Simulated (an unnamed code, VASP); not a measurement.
## One calculation of Ca, two programs

```
Ca
1.0
     3.44720    0.00000    0.00000
     0.00000    3.41273    0.00000
     0.00000    0.00000    3.44720
Ca
1
Direct
  0.00000 0.00000 0.00000
```

Change from the starting cell: strain -0.0100 x Voigt [0, 1, 0, 0, 0, 0], atoms carried along.

Alike in both runs: task single point; functional PBEsol; k mesh 18 × 18 × 18; occupations gaussian, width 0.15 eV; no spin polarisation.

|  | VASP | unnamed code |
| --- | --- | --- |
| version | VASP 6.6.1 | unnamed code |
| potentials or method | VASP PAW PBE potentials, release 64 (Ca_sv) | scalar-relativistic, plane waves, PAW |
| plane-wave cutoff (eV) | 520 | 420 |
| valence electrons in the cell | 10 | 10 |

```tsv
	VASP	unnamed code	unnamed code less VASP
gap on the k mesh at the Fermi level (eV)	none	none	-
pressure (GPa)	0.2	0.2	0.00
traceless stress, the component that is largest in VASP (GPa)	0.41	0.41	-0.001
```

VASP's potentials were made for PBE, not for PBEsol. A gap of «none» marks a metal or a gap that the smearing closes.
